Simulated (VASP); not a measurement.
Input of a VASP 6.6.1 run:

The input INCAR:

```
PREC = Accurate
ENCUT = 500
EDIFF = 1E-6
ISMEAR = 1
SIGMA = 0.1
LREAL = False
LASPH = True
NELM = 200
ALGO = Normal
ISIF = 2
LWAVE = False
LCHARG = True
LELF = True
LVHAR = True
NBANDS = 15
GGA_COMPAT = False
LMAXMIX = 6
```

The input KPOINTS:

```
regular mesh
0
Gamma
  9 9 9
```

File POSCAR:

```
LaSb
1.0
    0.0000000000      3.2450000000      3.2612250000
    3.2450000000      0.0000000000      3.2612250000
    3.2450000000      3.2450000000      0.0000000000
La Sb
1 1
Direct
    0.0000000000      0.0000000000      0.0000000000
    0.5000000000      0.5000000000      0.5000000000
```

Potentials or basis: VASP PAW LDA potentials, release 64 (La, Sb).

Command:

```sh
$ cat potpaw_LDA.64/La/POTCAR potpaw_LDA.64/Sb/POTCAR > POTCAR
$ mpirun -np 1 vasp_std > vasp.out
```

(1) Predict the band gap on the k mesh.

(2) Estimate the pressure.

Results:

(1) zero (bands 8 and 9 overlap by 0.42 eV).

(2) -2.5 GPa.

Caveat: semilocal functionals underestimate gaps, and a narrow one can read as zero; spin-orbit coupling is left out, which moves the levels of the heavy elements.

Run time: the LDA single point behind this (2 atoms in its input) needed 56 s of wall time on one MPI rank of Intel Xeon 8481C. The host was shared with other jobs.
